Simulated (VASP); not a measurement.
A run of VASP 6.6.1:

POSCAR

```
TiS2
1.0
    3.4120000000      0.0000000000      0.0000000000
   -1.7060000000      2.9548786777      0.0000000000
    0.0000000000      0.0000000000      5.6950000000
Ti S
1 2
Direct
    0.0000000000      0.0000000000      0.0000000000
    0.6666666667      0.3333333333      0.7500000000
    0.3333333333      0.6666666667      0.2500000000
```

File INCAR.step1:

```
SYSTEM = TiS2
  PREC = Accurate
  ENCUT = 400
  EDIFF = 1E-5
  ISMEAR = -1
  SIGMA = 0.05
  LREAL = .False.
  LASPH = .True.
  NELM = 120
  ALGO = Normal
  ISIF = 2
  LWAVE = .True.
  GGA = PE
  NBANDS = 19
  GGA_COMPAT = .False.
```

The input INCAR.step2:

```
SYSTEM = TiS2
  PREC = Accurate
  ENCUT = 400
  EDIFF = 1E-6
  ISMEAR = -1
  SIGMA = 0.05
  LREAL = .False.
  LASPH = .True.
  NELM = 120
  ALGO = Normal
  ISIF = 2
  LWAVE = .False.
  LCHARG = .True.
  GGA = PE
  LHFCALC = .True.
  AEXX = 0.4
  HFSCREEN = 0.2
  PRECFOCK = Normal
  LELF = .True.
  LVHAR = .True.
  ISTART = 1
  NBANDS = 19
  GGA_COMPAT = .False.
```

KPOINTS

```
Automatic mesh
0
Gamma
  5 5 3
  0 0 0
```

Potentials or basis: VASP PAW PBE potentials, release 64 (Ti_sv, S).

Launch:

```bash
$ cat potpaw_PBE.64/Ti_sv/POTCAR potpaw_PBE.64/S/POTCAR > POTCAR
$ cp INCAR.step1 INCAR
$ mpirun -np 1 vasp_std > vasp.out
$ cp INCAR.step2 INCAR
$ mpirun -np 1 vasp_std > vasp.out
```

Hardware: 1 thread of Oxide Virtual Turin-like Processor, with other jobs on the host.

Q: How long does it take, and how much memory?

A: It took 33 min on 1 thread of Oxide Virtual Turin-like Processor (shared host), peak memory 0.23 GiB. Counts: k points 12.
